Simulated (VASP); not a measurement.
A run of VASP 6.6.1 is set up as follows.

INCAR

```
SYSTEM = Li2O
PREC     = Accurate       ! precision mode
ENCUT    = 750            ! plane-wave cutoff, eV
EDIFF    = 1E-6           ! SCF threshold, eV
ISMEAR   = 0              ! smearing method
SIGMA    = 0.1            ! smearing width, eV
LREAL    = .FALSE.        ! projectors in reciprocal space
LASPH    = .TRUE.         ! aspherical terms in the spheres
NELM     = 120            ! most SCF steps
ALGO     = Normal         ! electronic algorithm
ISIF     = 2              ! what is computed and relaxed
LWAVE    = .FALSE.        ! write WAVECAR
LCHARG   = .TRUE.         ! write CHGCAR
GGA      = PE             ! functional
LELF     = .TRUE.         ! ELF
LVHAR    = .TRUE.       
NBANDS   = 13             ! bands
GGA_COMPAT= .FALSE.
```

File KPOINTS:

```
Automatic mesh
0
G
  6 6 6
  0 0 0
```

POSCAR

```
Li2O
1.0
    2.7520116093     -1.5910785745      0.0000000000
    2.7520116093      1.5910785745      0.0000000000
   -1.9035139481      0.0000000000      2.9033621654
Li O
2 1
Direct
    0.7405239680      0.7405239680      0.2194557276
    0.2594760320      0.2594760320      0.7805442724
    0.0000000000      0.0000000000      0.0000000000
```

Potentials or basis: VASP PAW PBE potentials, release 64 (Li_sv, O).

Run with:

```sh
$ cat potpaw_PBE.64/Li_sv/POTCAR potpaw_PBE.64/O/POTCAR > POTCAR
$ mpirun -np 1 vasp_std > vasp.out
```

Question: What does it give for the pressure?

Answer: 0.4 GPa.

Question: Predict the band gap on the k mesh.

Answer: 4.71 eV.

Question: What does it give for the largest force?

Answer: 0.413 eV/Å.

Stress tensor (GPa, compression positive):
```
 3.19  0.00  1.79
 0.00  2.51  0.00
 1.79  0.00 -4.39
```

A k mesh can miss the band edges.

Run time: the PBE single point behind this (3 atoms in its input) took 35 s of wall time on one MPI rank of Intel Xeon 8259CL. The host was shared with other jobs, which can slow a run.
